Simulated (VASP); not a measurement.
# K (Pm-3m) in VASP: further runs, part 2 of 2

VASP 6.6.1. Earlier steps stand in the parts before.

## Step 3: Relaxation of cell and atoms, PBEsol, target pressure 1.1 GPa, at which the enthalpy is minimised

Input file INCAR:

```
ALGO = Normal
EDIFF = 1E-7
EDIFFG = -0.005
ENCUT = 500
GGA = PS
GGA_COMPAT = False
IBRION = 2
ISIF = 3
ISMEAR = -1
LASPH = True
LCHARG = False
LREAL = False
LWAVE = False
NELM = 120
NELMIN = 4
NSW = 32
PREC = Accurate
PSTRESS = 11.0
SIGMA = 0.08
```

Input file KPOINTS:

```
k-points
0
Gamma
  10 10 10
```

Input file POSCAR:

```
K
1.0
    3.9070485740      0.0000000000      0.0000000000
    0.0000000000      3.9070485740      0.0000000000
    0.0000000000      0.0000000000      3.9070485740
K
1
Direct
    0.0000000000      0.0000000000      0.0000000000
```

Potentials or basis: VASP PAW PBE potentials, release 64 (K_sv).

Started as:

```sh
$ cat potpaw_PBE.64/K_sv/POTCAR > POTCAR
$ mpirun -np 1 vasp_std > vasp.out
```

OUTCAR:

```text
EDIFF = 1E-7
   EDIFFG = -0.005
   ENCUT = 500
   GGA = PS
   IBRION = 2
   ISIF = 3
   ISMEAR = -1
   LASPH = True
   LREAL = False
   NELM = 120
   NELMIN = 4
   NSW = 32
   PREC = Accurate
   PSTRESS = 11.0

 ion  position               nearest neighbor table
   1  0.000  0.000  0.000-

  LATTYP: Found a simple cubic cell.
 ALAT       =     3.9070485740

  Lattice vectors:

 A1 = (   3.9070485740,   0.0000000000,   0.0000000000)
 A2 = (   0.0000000000,   3.9070485740,   0.0000000000)
 A3 = (   0.0000000000,   0.0000000000,   3.9070485740)

Analysis of symmetry for initial positions (statically):
=====================================================================
 Subroutine PRICEL returns:
 Original cell was already a primitive cell.

 Routine SETGRP: Setting up the symmetry group for a
 simple cubic supercell.

 Subroutine GETGRP returns: Found 48 space group operations
 (whereof 48 operations were pure point group operations)
 out of a pool of 48 trial point group operations.

[... 164 lines left out ...]
 fundamental gap:      0.0356853756
 Fermi energy:         0.3941451990

 k-point     1 :       0.0000    0.0000    0.0000
  band No.  band energies     occupation
      1     -31.7612      2.00000
      2     -15.2138      2.00000
      3     -15.2138      2.00000
      4     -15.2138      2.00000
      5      -2.1024      2.00000
      6       3.2395      0.00000
      7       3.2395      0.00000
      8       7.1956      0.00000
[... 243 lines left out ...]
 k-point    24 :       0.3000    0.1000    0.1000
  band No.  band energies     occupation
      1     -31.7487      2.00000
      2     -15.3512      2.00000
      3     -15.2209      2.00000
      4     -15.2187      2.00000
      5      -0.8788      2.00000
      6       2.4432      0.00000
      7       3.6616      0.00000
      8       5.4138      0.00000

 [... further k-points ...]

------------------------ aborting loop because EDIFF is reached ----------------------------------------

  FORCE on cell =-STRESS in cart. coord.  units (eV):
  Direction    XX          YY          ZZ          XY          YZ          ZX
  --------------------------------------------------------------------------------------
  -------------------------------------------------------------------------------------
  Total        0.4077228      0.4077228      0.4077228      0.0000000      0.0000000     -0.0000000
  in kB       10.9529001     10.9529001     10.9529001      0.0000000      0.0000000     -0.0000000
  external PRESSURE =      -0.0470999 kB  Pullay stress =      11.0000000 kB

 VOLUME and BASIS-vectors are now :
 -----------------------------------------------------------------------------
  energy-cutoff  :      500.00
  volume of cell :       59.64
      direct lattice vectors                 reciprocal lattice vectors
     3.907048574  0.000000000  0.000000000     0.255947675  0.000000000  0.000000000
     0.000000000  3.907048574  0.000000000     0.000000000  0.255947675  0.000000000
     0.000000000  0.000000000  3.907048574     0.000000000  0.000000000  0.255947675

 POSITION                                       TOTAL-FORCE (eV/Angst)
 -----------------------------------------------------------------------------------
      0.00000      0.00000      0.00000         0.000000      0.000000      0.000000
 -----------------------------------------------------------------------------------
    total drift:                               -0.000000     -0.000000     -0.000000

  FREE ENERGIE OF THE ION-ELECTRON SYSTEM (eV)
  ---------------------------------------------------
  free  energy   TOTEN  =        -0.9871860733 eV

  energy  without entropy=       -0.9722722862  energy(sigma->0) =       -0.97972918

  enthalpy is  TOTEN    =        -0.5777099957 eV   P V=        0.4094760776

 reached required accuracy - stopping structural energy minimisation
```

OSZICAR:

```text
N       E                     dE             d eps       ncg     rms          rms(c)
DAV:   1     0.468551546671E+02    0.46855E+02   -0.37353E+03   896   0.856E+02
DAV:   2     0.368641857519E+00   -0.46487E+02   -0.46265E+02   904   0.217E+02
DAV:   3    -0.957448012254E+00   -0.13261E+01   -0.13226E+01  1400   0.342E+01
DAV:   4    -0.995149268766E+00   -0.37701E-01   -0.37631E-01  1344   0.404E+00
DAV:   5    -0.995865686781E+00   -0.71642E-03   -0.71641E-03  1504   0.387E-01    0.262E+00
DAV:   6    -0.989706739493E+00    0.61589E-02   -0.79938E-03  1288   0.788E-01    0.174E+00
DAV:   7    -0.987266802363E+00    0.24399E-02   -0.13842E-02  1056   0.924E-01    0.144E-01
DAV:   8    -0.987187071862E+00    0.79731E-04   -0.16388E-03  1416   0.492E-01    0.598E-02
DAV:   9    -0.987192367803E+00   -0.52959E-05   -0.29595E-05  1480   0.580E-02    0.247E-02
DAV:  10    -0.987186920850E+00    0.54470E-05   -0.23093E-05  1224   0.425E-02    0.954E-03
DAV:  11    -0.987186289567E+00    0.63128E-06   -0.49073E-07  1376   0.625E-03    0.200E-03
DAV:  12    -0.987186055762E+00    0.23381E-06   -0.44111E-08   976   0.180E-03    0.143E-04
DAV:  13    -0.987186073318E+00   -0.17557E-07   -0.46567E-09   792   0.518E-04
   1 F= -.57771000E+00 E0= -.57025310E+00  d E =-.577710E+00
```

CONTCAR:

```text
K
   1.00000000000000
     3.9070485740000001    0.0000000000000000    0.0000000000000000
     0.0000000000000000    3.9070485740000001    0.0000000000000000
     0.0000000000000000    0.0000000000000000    3.9070485740000001
  K
     1
Direct
     0.0000000000000000    0.0000000000000000    0.0000000000000000

  0.00000000E+00  0.00000000E+00  0.00000000E+00
```

It took 14 s on 1 thread of Intel Xeon 8481C, shared host; peak memory 0.16 GiB.

Results:

```
Free energy             : -0.9872 eV
Pressure after relaxing : 1.1 GPa
Band gap on the k mesh  : zero (an odd number of electrons rules out a gap without spin polarisation)
```

Final structure:
```yaml
crystal:
  lattice:
    - [3.90705, 0.00000, 0.00000]
    - [0.00000, 3.90705, 0.00000]
    - [0.00000, 0.00000, 3.90705]
  atoms:
    - { symbol: K, position: [0.00000, 0.00000, 0.00000] }
```

Levels at points of the mesh, in eV from the Fermi level:
```
           k point  band 1  band 2  band 3  band 4  band 5  band 6  band 7  band 8
(0.00, 0.00, 0.00)  -32.16  -15.61  -15.61  -15.61   -2.50    2.85    2.85    6.80
(0.50, 0.00, 0.00)  -32.14  -15.82  -15.59  -15.59   -0.01    0.18    3.55    4.97
(0.50, 0.50, 0.00)  -32.13  -15.79  -15.79  -15.57    0.83    2.45    2.70    2.70
(0.50, 0.50, 0.50)  -32.11  -15.76  -15.76  -15.76    2.18    2.18    2.18    4.68
```

Caveat: the cell is relaxed towards a set pressure, so the run minimises the enthalpy, not the energy; the PAW data sets were made with another functional, which shifts forces and pressure a little.

The gap in the log of VASP goes by the Fermi energy; the results here count the filled bands.